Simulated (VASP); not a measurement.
Mo3W, 4 atoms in the cell. The structure is hexagonal, space group P6/mmm (No. 191). The conventional cell has a = 5.169 Å, b = 5.169 Å, c = 2.835 Å, α = 90.00°, β = 90.00°, γ = 120.00°. Mo (site symmetry mmm) has 6 Mo at 2.58 to 2.83 Å and 4 W at 2.95 Å within 3.4 Å. W (site symmetry 6/mmm) has 2 W at 2.83 Å and 12 Mo at 2.95 Å within 3.7 Å. The cell was generated, and may not be a known phase.

```yaml
Program: VASP 6.6.1
Task: single point
Functional: PBE
Potentials_or_basis: VASP PAW PBE potentials, release 64 (Mo_sv, W_sv)
Cutoff: 500 eV
k_mesh: 5 × 5 × 4
Occupations: gaussian, width 0.2 eV
Spin: no spin polarisation
Dipole_correction: no
Further_INCAR_settings: ALGO = Normal; EDIFF = 1e-06; NBANDS = 36
```

Potentials or basis: VASP PAW PBE potentials, release 64 (Mo_sv, W_sv).

Command:

```console
$ cat potpaw_PBE.64/Mo_sv/POTCAR potpaw_PBE.64/W_sv/POTCAR > POTCAR
$ mpirun -np 1 vasp_std > vasp.out
```

Hardware: 1 thread of Intel Xeon 8481C, on a shared host.

Task: How long does it take, and how much memory?

Result: It took 60 s on 1 thread of Intel Xeon 8481C, with other jobs on the host, peak memory 0.19 GiB. Counts: scf iterations 13, k points 15.
